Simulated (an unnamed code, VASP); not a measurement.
# Si: VASP beside the unnamed code

Contents of INCAR:

```
  PREC = Accurate
  ENCUT = 520
  EDIFF = 1E-7
  ISMEAR = 0
  SIGMA = 0.03
  LREAL = F
  LASPH = T
  NELM = 80
  ALGO = Normal
  ISIF = 2
  LWAVE = F
  LCHARG = F
  GGA = CA
  NBANDS = 16
```

Contents of KPOINTS:

```
Automatic mesh
0
Gamma
  12 12 6
```

Contents of POSCAR:

```
Si
1.0
    3.9087888130      0.0000000000      0.0000000000
   -1.9543944065      3.3851104101      0.0000000000
    0.0000000000      0.0000000000      5.9487856945
Si
4
Direct
    0.3333333333      0.6666666667      0.0439541821
    0.6666666667      0.3333333333      0.5439541821
    0.3333333333      0.6666666667      0.4560458179
    0.6666666667      0.3333333333      0.9560458179
```

Input for the unnamed code:

```yaml
crystal:
  lattice:
    - [3.908788813, 0.0, 0.0]
    - [-1.9543944065, 3.3851104101, 0.0]
    - [0.0, 0.0, 5.9487856945]
  atoms:
    - { symbol: Si, position: [0.3333333333, 0.6666666667, 0.0439541821] }
    - { symbol: Si, position: [0.6666666667, 0.3333333333, 0.5439541821] }
    - { symbol: Si, position: [0.3333333333, 0.6666666667, 0.4560458179] }
    - { symbol: Si, position: [0.6666666667, 0.3333333333, 0.9560458179] }
basis:
  ecutwfc: 420
kpoints:
  mp_grid: { grid: [12, 12, 6] }
hamiltonian:
  xc: lda
  pseudopotentials: { kind: paw, paw: { folder: soft_1 } }
scf:
  occupations: { method: gaussian, width: 0.03 }
output:
  forces: true
  stress: true
  eigenvalues: true
```

Alike in both runs: task single point; functional LDA; k mesh 12 × 12 × 6; occupations gaussian, width 0.03 eV; no spin polarisation.

|  | VASP | unnamed code |
| --- | --- | --- |
| version | VASP 6.6.1 | unnamed code |
| potentials or method | VASP PAW LDA potentials, release 64 (Si), cutoff 520 eV | scalar-relativistic, plane waves, PAW |
| valence electrons in the cell | 16 | 16 |

The unnamed code gave:

```
gap on the k mesh at the Fermi level (eV)                     : none
pressure (GPa)                                                : -0.6
traceless stress, the component that is largest in VASP (GPa) : 1.92
rms of the force components (eV/Å)                            : 0.802
```

Q: Estimate VASP's values.

A: gap on the k mesh at the Fermi level (eV): none; pressure (GPa): -0.5; traceless stress, the component that is largest in VASP (GPa): 1.94; rms of the force components (eV/Å): 0.800.

LDA's correlation is that of Perdew and Zunger in VASP and of Perdew and Wang (1992) in the unnamed code. Atom by atom the forces differ by 0.001 eV/Å (rms over components). A gap of «none» marks a metal or a gap that the smearing closes.

Cost of the runs:

|  | VASP | unnamed code |
| --- | --- | --- |
| wall time | not given | 3.5 s |
| run on | 1 core | 2 threads |
| processor | Intel Xeon 6975P-C | Arm Neoverse N1 |
| launch command | `mpirun -np 1 vasp_std > vasp.out` | `dft run input.yaml --threads 2 --pin off --max-ram 4096MiB --backend cpu --events-out ev --progress --plain --runs-dir out` |

Each time is that of a single run on a host shared with other jobs, which can slow it. A run may also have computed things that aren't shown. The unnamed code was a development build. These times show the scale of the cost.
